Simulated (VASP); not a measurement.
Input of a VASP 6.6.1 run:

The input INCAR:

```
PREC     = Accurate       # precision mode
ENCUT    = 600            # plane-wave cutoff, eV
EDIFF    = 1E-6           # SCF threshold, eV
ISMEAR   = 0              # smearing method
SIGMA    = 0.01           # smearing width, eV
LREAL    = F              # projectors in reciprocal space
LASPH    = T              # aspherical terms in the spheres
NELM     = 120            # most SCF steps
ALGO     = Normal         # electronic algorithm
ISIF     = 2              # what is computed and relaxed
LWAVE    = F              # write WAVECAR
LCHARG   = F              # write CHGCAR
GGA      = PE             # functional
NBANDS   = 16             # bands
GGA_COMPAT= F
```

Contents of KPOINTS:

```
Automatic mesh
0
Gamma
  6 6 4
```

Contents of POSCAR:

```
AlN
1.0
    3.1336164949      0.0000000000      0.0000000000
   -1.5668082474      2.7137914883      0.0000000000
    0.0000000000      0.0000000000      5.0139877163
Al N
2 2
Direct
    0.3333333333      0.6666666667      0.0000000000
    0.6666666667      0.3333333333      0.5000000000
    0.3333333333      0.6666666667      0.3800000000
    0.6666666667      0.3333333333      0.8800000000
```

Potentials or basis: VASP PAW PBE potentials, release 64 (Al, N).

Command:

```console
$ cat potpaw_PBE.64/Al/POTCAR potpaw_PBE.64/N/POTCAR > POTCAR
$ mpirun -np 1 vasp_std > vasp.out
```

Predict the pressure.

-0.6 GPa.

Estimate the band gap on the k mesh.

4.05 eV.

Stress tensor (GPa, compression positive):
```
-1.20  0.00  0.00
 0.00 -1.20  0.00
 0.00  0.00  0.53
```

**Experimental background.**

From “Self-assembly of well-separated AlN nanowires directly on sputtered metallic TiN films”, 2019, arxiv:1910.07391, for a bulk crystal of AlN at 10 K: band gap 6.034 eV (an exciton energy, a little under the gap).

A measured gap of AlN is 6.034 eV (an exciton energy, a little under the gap; 10 K; quoted in “Self-assembly of well-separated AlN nanowires directly on sputtered metallic TiN films”, 2019, arxiv:1910.07391); the calculated 4.05 eV misses it by -1.98 eV. 2 values of this kind are on record (6.034 to 6.0343 eV); this one was drawn at random. The value is that of PBE, without temperature or zero-point motion. Semilocal functionals fall short of measured gaps as a rule.

Timing: the PBE single point behind this (4 atoms in its input) needed 15 s of wall time on one MPI rank of Intel Xeon 8481C. The host was shared with other jobs.
